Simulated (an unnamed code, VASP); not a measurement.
## Cd2O in VASP and in the unnamed code

```
Cd O
1.0
     3.35000    0.00000    0.00000
    -1.67500    2.90119    0.00000
     0.00000    0.00000   11.17000
Cd O
4 2
Direct
  0.00000 0.00000 0.00000
  0.33333 0.66667 0.75800
  0.66667 0.33333 0.24200
  0.00000 0.00000 0.50000
  0.33333 0.66667 0.12100
  0.66667 0.33333 0.87900
```

Alike in both runs: task relaxation of cell and atoms; functional PBE; k mesh 6 × 6 × 2; occupations gaussian, width 0.2 eV; no spin polarisation.

|  | VASP | unnamed code |
| --- | --- | --- |
| version | VASP 6.6.1 | unnamed code |
| potentials or method | VASP PAW PBE potentials, release 64 (Cd_sv_GW, O) | scalar-relativistic, plane waves, PAW |
| plane-wave cutoff (eV) | 700 | 420 |
| valence electrons in the cell | 92 | 92 |

VASP gave:

```
gap on the k mesh at the Fermi level, each at its own relaxed structure (eV)  : none
relaxed volume (Å³/atom)                                                      : 16.84
relaxed length of the cell vector where the two differ most in proportion (Å) : 3.393
```

Which values does the unnamed code return?

gap on the k mesh at the Fermi level, each at its own relaxed structure (eV): none; relaxed volume (Å³/atom): 16.81; relaxed length of the cell vector where the two differ most in proportion (Å): 3.386.

A gap of «none» marks a metal or a gap that the smearing closes.

The k mesh is coarse, so the values compare programs but aren't converged.

Cost of the runs:

|  | VASP | unnamed code |
| --- | --- | --- |
| wall time | not given | 23 s |
| run on | 1 core | 1 thread |
| processor | Intel Xeon Platinum 8559C (Emerald Rapids) | Intel Xeon Platinum 8488C (Sapphire Rapids) |
| launch command | `mpirun -np 1 vasp_std > vasp.out` | `dft run input.yaml --threads 1 --pin off --max-ram 2560MiB --backend cpu --events-out ev --progress --plain --runs-dir out` |

Each time is that of a single run on a shared host, so it is rough. The unnamed code's time covers its whole relaxation, of 5 steps. The unnamed code was a development build.
